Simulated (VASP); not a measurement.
# ZnSnN2 in VASP: notebook, part 2 of 3

VASP 6.6.1. The steps go on from the part before.

## 3. Single point, r2SCAN

This run uses another cell than the first one, of 11.19 Å³/atom.

POSCAR

```
ZnSnN2
1.0
    1.5836871722      0.9143422152      5.1498174729
   -1.5836871722      0.9143422152      5.1498174729
    0.0000000000     -1.8286844304      5.1498174729
Zn Sn N
1 1 2
Direct
    1.0000000000      0.0000000000      0.0000000000
    0.5000000000      0.5000000000      0.5000000000
    0.2464698153      0.2464698153      0.2464698153
    0.7535301847      0.7535301847      0.7535301847
```

INCAR.step1

```
  PREC = Accurate
  ENCUT = 520
  ISMEAR = 0
  SIGMA = 0.01
  LREAL = False
  LASPH = True
  NELM = 60
  NBANDS = 26
  GGA = PE
  ALGO = Normal
  EDIFF = 1E-4
  LWAVE = True
  LCHARG = False
```

INCAR.step2

```
  PREC = Accurate
  ENCUT = 520
  EDIFF = 1E-6
  ISMEAR = 0
  SIGMA = 0.01
  LREAL = False
  LASPH = True
  NELM = 60
  ALGO = Normal
  ISIF = 2
  LWAVE = False
  LCHARG = False
  METAGGA = R2SCAN
  LMIXTAU = True
  NBANDS = 26
  ISTART = 1
```

KPOINTS

```
regular mesh
0
Gamma
  10 10 10
```

Potentials or basis: VASP PAW PBE potentials, release 64 (Zn, Sn_d, N).

Command:

```console
$ cat potpaw_PBE.64/Zn/POTCAR potpaw_PBE.64/Sn_d/POTCAR potpaw_PBE.64/N/POTCAR > POTCAR
$ cp INCAR.step1 INCAR
$ mpirun -np 1 vasp_std > vasp.out
$ cp INCAR.step2 INCAR
$ mpirun -np 1 vasp_std > vasp.out
```

OUTCAR:

```text
PREC = Accurate
   ENCUT = 520
   EDIFF = 1E-6
   ISMEAR = 0
   LREAL = False
   LASPH = True
   NELM = 60
   ISIF = 2
   METAGGA = R2SCAN
   ISTART = 1

 ion  position               nearest neighbor table
   1  0.000  0.000  0.000-   4 2.27   4 2.27   3 2.27   3 2.27   4 2.27   3 2.27   2 3.16   2 3.16
                             2 3.16   2 3.16   2 3.16   2 3.16
   2  0.500  0.500  0.500-   3 2.21   3 2.21   4 2.21   4 2.21   3 2.21   4 2.21   1 3.16   1 3.16
                             1 3.16   1 3.16   1 3.16   1 3.16
   3  0.246  0.246  0.246-   2 2.21   2 2.21   2 2.21   1 2.27   1 2.27   1 2.27
   4  0.754  0.754  0.754-   2 2.21   2 2.21   2 2.21   1 2.27   1 2.27   1 2.27

  LATTYP: Found a trigonal (rhomboedric) cell.
 ALAT       =     5.4648610916
 COS(alpha) =     0.8320381927

  Lattice vectors:

 A1 = (   1.5836871722,   0.9143422152,   5.1498174729)
 A2 = (  -1.5836871722,   0.9143422152,   5.1498174729)
 A3 = (   0.0000000000,  -1.8286844304,   5.1498174729)

Analysis of symmetry for initial positions (statically):
=====================================================================
 Subroutine PRICEL returns:
 Original cell was already a primitive cell.

 Routine SETGRP: Setting up the symmetry group for a
 trigonal (rhombohedral) supercell.

 Subroutine GETGRP returns: Found 12 space group operations
 (whereof 12 operations were pure point group operations)
 out of a pool of 12 trial point group operations.

The static configuration has the point symmetry D_3d.

Analysis of symmetry for dynamics (positions and initial velocities):
=====================================================================
 Subroutine PRICEL returns:
 Original cell was already a primitive cell.

 Routine SETGRP: Setting up the symmetry group for a
 trigonal (rhombohedral) supercell.

 Subroutine GETGRP returns: Found 12 space group operations
 (whereof 12 operations were pure point group operations)
 out of a pool of 12 trial point group operations.

The dynamic configuration has the point symmetry D_3d.

 Subroutine INISYM returns: Found 12 space group operations
 (whereof 12 operations are pure point group operations),
 and found     1 'primitive' translations

----------------------------------------------------------------------------------------

                                     Primitive cell

  volume of cell :      44.7426

  direct lattice vectors                    reciprocal lattice vectors
     1.583687172  0.914342215  5.149817473     0.315718918  0.182280402  0.064727213
    -1.583687172  0.914342215  5.149817473    -0.315718918  0.182280402  0.064727213
     0.000000000 -1.828684430  5.149817473     0.000000000 -0.364560804  0.064727213

  length of vectors
     5.464861092  5.464861092  5.464861092     0.370262329  0.370262329  0.370262329

  position of ions in fractional coordinates (direct lattice)
     0.000000000  0.000000000  0.000000000
     0.500000000  0.500000000  0.500000000
     0.246469815  0.246469815  0.246469815
     0.753530185  0.753530185  0.753530185

  ion indices of the primitive-cell ions
   primitive index   ion index
                 1           1
                 2           2
                 3           3
                 4           4

----------------------------------------------------------------------------------------

 KPOINTS: regular mesh

Automatic generation of k-mesh.
 Grid dimensions read from file:
 generate k-points for:   10   10   10

 Generating k-lattice:

  Cartesian coordinates                     Fractional coordinates (reciprocal lattice)
     0.031571892  0.018228040  0.006472721     0.100000000 -0.000000000  0.000000000
    -0.031571892  0.018228040  0.006472721    -0.000000000  0.100000000  0.000000000
     0.000000000 -0.036456080  0.006472721     0.000000000  0.000000000  0.100000000

  Length of vectors
     0.037026233  0.037026233  0.037026233

  Shift w.r.t. Gamma in fractional coordinates (k-lattice)
     0.000000000  0.000000000  0.000000000

 Subroutine IBZKPT returns following result:
 ===========================================

 Found    116 irreducible k-points:

 Following reciprocal coordinates:
            Coordinates               Weight
  0.000000  0.000000  0.000000      1.000000
  0.100000  0.000000 -0.000000      6.000000
  0.200000  0.000000 -0.000000      6.000000
  0.300000  0.000000  0.000000      6.000000
  0.400000 -0.000000  0.000000      6.000000
  0.500000  0.000000 -0.000000      3.000000
[... 16 lines left out ...]
  0.300000  0.300000  0.000000      6.000000
  0.400000  0.300000 -0.000000     12.000000
 [... further k-points ...]
   k-points           NKPTS =    116   k-points in BZ     NKDIM =    116   number of bands    NBANDS=     26
   number of dos      NEDOS =    301   number of ions     NIONS =      4
   total plane-waves  NPLWV =  74088
   dimension x,y,z NGX =    42 NGY =   42 NGZ =   42
   dimension x,y,z NGXF=    84 NGYF=   84 NGZF=   84
   ions per type =               1   1   2
   NGX,Y,Z   is equivalent  to a cutoff of  12.78, 12.78, 12.78 a.u.
   NGXF,Y,Z  is equivalent  to a cutoff of  25.55, 25.55, 25.55 a.u.
 SYSTEM =  unknown system
   PREC   = accura    normal or accurate (medium, high low for compatibility)
   ISTART =      1    job   : 0-new  1-cont  2-samecut
   ICHARG =      0    charge: 1-file 2-atom 10-const
   ISPIN  =      1    spin polarized calculation?
   LNONCOLLINEAR =      F non collinear calculations
   LSORBIT =      F    spin-orbit coupling
   LASPH  =      T    aspherical Exc in radial PAW
   ENCUT  =  520.0 eV  38.22 Ry    6.18 a.u.  10.16 10.16 10.16*2*pi/ulx,y,z
   NELM   =     60;   NELMIN=  2; NELMDL=  0     # of ELM steps
   EDIFF  = 0.1E-05   stopping-criterion for ELM
   LREAL  =      F    real-space projection
[... 7 lines left out ...]
   TEBEG  =    0.0;   TEEND  =   0.0 temperature during run
   PSTRESS=    0.0 pullay stress
   NELECT =      36.0000    total number of electrons
   NUPDOWN=      -1.0000    fix difference up-down
   EMIN   =  10.00;   EMAX   =-10.00  energy-range for DOS
   EFERMI =   0.00;   METHOD = LEGACY
   ISMEAR =     0;   SIGMA  =   0.01  broadening in eV -4-tet -1-fermi 0-gaus
   EFERMI_NEDOS =   21; number of points for ismear=-14 and -15
   IALGO  =     38    algorithm
   IMIX   =      4    mixing-type and parameters
     AMIX     =   0.40;   BMIX     =  1.00
     AMIX_MAG =   1.60;   BMIX_MAG =  1.00
  volume/ion in A,a.u.               =      11.19        75.48
  Fermi-wavevector in a.u.,A,eV,Ry     =   1.522656  2.877403 31.544870  2.318483
  Thomas-Fermi vector in A             =   2.631206
   LORBIT       =      0    0 simple, 1 ext, 2 COOP (PROOUT), +10 PAW based schemes
   METAGGA = R2SCAN    functional components
   LHFCALC =     F    Hartree Fock is set to
   AEXX    =    0.0000 exact exchange contribution
   IVDW    =     0    specifies the selected vdW correction
   LEPSILON=     F    determine dielectric tensor
   LRPA    =     F    only Hartree local field effects (RPA)
 non-spin polarized calculation
 Gauss-broadening in eV      SIGMA  =   0.01
  energy-cutoff  :      520.00
  volume of cell :       44.74
 maximum number of plane-waves:      1226
 NGX is ok and might be reduce to    42
   NGX = 21   NGY = 21   NGZ = 21

 number of electron      35.9999994 magnetization

 Free energy of the ion-electron system (eV)
  ---------------------------------------------------
  ext. energy  EPLUGINS =         0.00000000
  ---------------------------------------------------
  free energy    TOTEN  =       -51.35537349 eV

  energy without entropy =      -51.35537349  energy(sigma->0) =      -51.35537349

 E-fermi :   7.5590     XC(G=0): -13.2019

 val. band max:        7.4071085730   @ k =  -0.2000   0.2000   0.0000
 cond. band min:       8.6274531045   @ k =   0.0000   0.0000   0.0000
 fundamental gap:      1.2203445315
 Fermi energy:         7.5590136727

 k-point     1 :       0.0000    0.0000    0.0000
  band No.  band energies     occupation
      1     -14.2640      2.00000
      2     -14.2640      2.00000
      3     -14.2396      2.00000
      4     -14.0592      2.00000
      5     -14.0592      2.00000
      6     -10.0078      2.00000
[... 18 lines left out ...]
     25      21.9409      0.00000
     26      21.9409      0.00000
[... 644 lines left out ...]
      4     -14.0697      2.00000
      5     -13.9946      2.00000
      6      -8.1103      2.00000
[... 18 lines left out ...]
     25      18.1287      0.00000
     26      19.9954      0.00000

 [... further k-points ...]

------------------------ aborting loop because EDIFF is reached ----------------------------------------

  FORCE on cell =-STRESS in cart. coord.  units (eV):
  Direction    XX          YY          ZZ          XY          YZ          ZX
  --------------------------------------------------------------------------------------
  -------------------------------------------------------------------------------------
  Total        0.2483821      0.2483821      0.2214843      0.0000000      0.0000000      0.0000000
  in kB        8.8942557      8.8942557      7.9310790      0.0000000      0.0000000      0.0000000
  external PRESSURE =       8.5731968 kB  Pullay stress =       0.0000000 kB

 VOLUME and BASIS-vectors are now :
 -----------------------------------------------------------------------------
  energy-cutoff  :      520.00
  volume of cell :       44.74
      direct lattice vectors                 reciprocal lattice vectors
     1.583687172  0.914342215  5.149817473     0.315718918  0.182280402  0.064727213
    -1.583687172  0.914342215  5.149817473    -0.315718918  0.182280402  0.064727213
     0.000000000 -1.828684430  5.149817473     0.000000000 -0.364560804  0.064727213

 POSITION                                       TOTAL-FORCE (eV/Angst)
 -----------------------------------------------------------------------------------
      0.00000      0.00000      0.00000        -0.000000     -0.000000      0.000000
      0.00000      0.00000      7.72473         0.000000     -0.000000      0.000000
      0.00000      0.00000      3.80782        -0.000000     -0.000000      0.013338
      0.00000      0.00000     11.64163        -0.000000      0.000000     -0.013338
 -----------------------------------------------------------------------------------
    total drift:                                0.000000      0.000000     -0.000000

  FREE ENERGIE OF THE ION-ELECTRON SYSTEM (eV)
  ---------------------------------------------------
  free  energy   TOTEN  =       -51.3553734950 eV

  energy  without entropy=      -51.3553734950  energy(sigma->0) =      -51.35537349
```

Run time: 8.9 min. Hardware: 1 thread of Intel Xeon 6975P-C (Granite Rapids), shared host; peak memory 0.37 GiB.

Results:

- Free energy: -51.3554 eV
- Pressure: 0.9 GPa
- Largest force: 0.013 eV/Å
- Band gap on the k mesh: 1.22 eV (least direct gap 1.32 eV)

Forces on the atoms (eV/Å):
```
Zn   0.000  0.000  0.000
Sn   0.000  0.000  0.000
N    0.000  0.000  0.013
N    0.000  0.000 -0.013
```

Levels at points of the mesh, in eV from the valence-band top:
```tsv
k point	band 16	band 17	band 18	band 19	band 20	band 21
(0.00, 0.00, 0.00)	-0.84	-0.20	-0.20	1.22	4.06	8.99
(0.50, 0.00, 0.00)	-2.66	-2.18	-1.36	3.65	4.82	7.68
(0.50, 0.50, 0.00)	-2.91	-0.12	-0.04	1.28	4.28	8.21
(0.50, 0.50, 0.50)	-0.66	-0.61	-0.61	3.69	4.37	8.47
```

Caveat: the PAW data sets were made with another functional, which shifts forces and pressure a little; spin-orbit coupling is left out, which moves the levels of the heavy elements. A k mesh can miss the band edges.

[end of part 2 of 3]
